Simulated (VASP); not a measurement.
ZnS (an interface model): single point with PBE

The system is ZnS (an interface model).

```
Zn S
1.0
     3.84924    0.00000    0.00000
    -1.92462    3.33354    0.00000
     0.00000    0.00000   25.14313
Zn S
8 8
Direct
  0.00000 0.00000 0.00000
  0.33333 0.66667 0.12500
  0.66667 0.33333 0.25000
  0.00000 0.00000 0.37500
  0.33333 0.66667 0.50000
  0.00000 0.00000 0.62500
  0.66667 0.33333 0.75000
  0.33333 0.66667 0.87500
  0.00000 0.00000 0.09375
  0.33333 0.66667 0.21875
  0.66667 0.33333 0.34375
  0.00000 0.00000 0.46875
  0.33333 0.66667 0.59375
  0.00000 0.00000 0.71875
  0.66667 0.33333 0.84375
  0.33333 0.66667 0.96875
```

| Item | Value |
| --- | --- |
| Program | VASP 6.6.1 |
| Task | single point |
| Functional | PBE |
| Potentials or basis | VASP PAW PBE potentials, release 64 (Zn, S) |
| Cutoff | 400 eV |
| k mesh | 9 × 9 × 2 |
| Occupations | gaussian, width 0.03 eV |
| Spin | no spin polarisation |
| Dipole correction | no |
| Further INCAR settings | ALGO = Normal; EDIFF = 1e-06; NBANDS = 86 |

The pressure is 0.1 GPa, the largest force is 0.028 eV/Å and the band gap on the k mesh is 2.04 eV.

Forces in eV/Å, atoms in the order of the input:
```
Zn   0.000  0.000 -0.007
Zn   0.000  0.000  0.006
Zn   0.000  0.000 -0.003
Zn   0.000  0.000 -0.002
Zn   0.000  0.000 -0.007
Zn   0.000  0.000  0.006
Zn   0.000  0.000 -0.003
Zn   0.000  0.000 -0.002
S    0.000  0.000  0.028
S    0.000  0.000 -0.001
S    0.000  0.000  0.002
S    0.000  0.000 -0.023
S    0.000  0.000  0.028
S    0.000  0.000 -0.001
S    0.000  0.000  0.002
S    0.000  0.000 -0.023
```

Stress tensor (GPa, compression positive):
```
0.05 0.00 0.00
0.00 0.05 0.00
0.00 0.00 0.16
```

Levels at points of the mesh, in eV from the valence-band top:
| k point | band 70 | band 71 | band 72 | band 73 | band 74 | band 75 |
| --- | --- | --- | --- | --- | --- | --- |
| (0.00, 0.00, 0.00) | -0.01 | 0.00 | 0.00 | 2.04 | 2.84 | 2.91 |
| (0.00, 0.00, 0.50) | -0.04 | -0.04 | -0.04 | 2.33 | 2.34 | 3.21 |

Wall time 6.9 min on 1 thread of Intel(R) Xeon(R) 6975P-C (Granite Rapids) (shared host), peak memory 0.53 GiB.
